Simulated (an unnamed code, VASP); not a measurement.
**Two plane-wave programs on ZrS2**

```
CELL_PARAMETERS angstrom
3.71900 0.00000 0.00000
-1.85950 3.22075 0.00000
0.00000 0.00000 32.00000
ATOMIC_POSITIONS crystal
Zr 0.00000 0.00000 0.50000
S 0.33333 0.66667 0.55137
S 0.33333 0.66667 0.44862
```

Alike in both runs: task single point; functional PBE; dispersion D3(BJ); k mesh 9 × 9 × 1; occupations gaussian, width 0.02 eV; no spin polarisation.

|  | VASP | unnamed code |
| --- | --- | --- |
| version | VASP 6.6.1 | unnamed code |
| potentials or method | VASP PAW PBE potentials, release 64 (Zr_sv, S), cutoff 400 eV | scalar-relativistic, plane waves, PAW |
| valence electrons in the cell | 24 | 24 |

|  | VASP | unnamed code | unnamed code less VASP |
| --- | --- | --- | --- |
| gap on the k mesh at the Fermi level (eV) | 1.07 | 1.07 | -0.007 |
| least direct gap on the mesh (eV) | 1.29 | 1.28 | -0.009 |
| rms of the force components (eV/Å) | 0.655 | 0.655 | -0.0001 |

Atom by atom the forces differ by 0.000 eV/Å (rms over components).

Cost of the runs:

|  | VASP | unnamed code |
| --- | --- | --- |
| wall time | not given | 6.9 s |
| run on | 1 core | 1 thread |
| processor | Intel Xeon 8259CL | AMD EPYC 7R43 (Zen 3) |
| launch command | `mpirun -np 1 vasp_std > vasp.out` | `dft run input.yaml --threads 1 --pin off --max-ram 3072MiB --backend cpu --events-out ev --progress --plain --runs-dir out` |

Each run was timed once on a host shared with other jobs, which can slow it. A time includes anything else that the run computed. The unnamed code was a development build. These times show the scale of the cost.
